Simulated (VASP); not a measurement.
Runs of VASP 6.6.1 on Fe3Co. The structure is tetragonal, space group P4/mmm (No. 123). Conventional cell: a = 4.024 Å, b = 4.024 Å, c = 2.828 Å, α = 90.00°, β = 90.00°, γ = 90.00°. Fe (site symmetry 4/mmm) has 10 Fe at 2.46 to 2.83 Å and 4 Co at 2.85 Å within 3.2 Å. Within 3.2 Å of Fe (site symmetry mmm) lie 10 Fe at 2.46 to 2.85 Å and 4 Co at 2.46 Å. Within 3.2 Å of Co (site symmetry 4/mmm) lie 12 Fe at 2.46 to 2.85 Å and 2 Co at 2.83 Å. 

| k mesh | smearing | gap on the mesh (eV) | pressure (GPa) | moment (μB) |
| --- | --- | --- | --- | --- |
| 5 × 5 × 7 | gaussian 0.2 eV | none | 0.1 | (b) |
| 2 × 2 × 2 | gaussian 0.1 eV | none | (a) | 9.75 |
| 5 × 5 × 7 | gaussian 0.01 eV | none | 0.1 | 9.78 |
| 1 × 1 × 1 | gaussian 0.1 eV | - | 6.4 | (d) |
| 5 × 5 × 7 | gaussian 0.05 eV | none | 0.1 | 9.78 |
| 5 × 5 × 7 | gaussian 0.1 eV | none | 0.1 | 9.78 |
| 5 × 5 × 7 | gaussian 0.4 eV | none | (c) | 9.81 |
| 2 × 2 × 4 | gaussian 0.1 eV | none | 8.1 | 10.62 |
| 4 × 4 × 6 | gaussian 0.1 eV | none | 1.3 | 9.93 |

Alike in all rows: task single point; level r2SCAN; potentials or basis VASP PAW PBE potentials, release 64 (Fe, Co); spin collinear, ferromagnetic start; cell as given; cutoff (eV) 520.

Q: Estimate the missing entries.

A: (a) 10.1; (b) 9.77; (c) 0.5; (d) 13.00.

Caveats: some runs use coarse meshes; the PAW data sets were made with another functional, which shifts forces and pressure a little; so wide a smearing shifts energies and pressures (at least some runs).

A gap of «none» marks levels without a gap at the run's occupations.

Time and hardware: 9 timed runs behind this (r2SCAN single point; inputs of 4 atoms) needed 61 s to 7.2 min of wall time each (median 6.5 min), on one MPI rank of Intel Xeon 8259CL. Launch command of the longest: `mpirun -np 1 vasp_std > vasp.out`. The hosts were shared with other jobs.
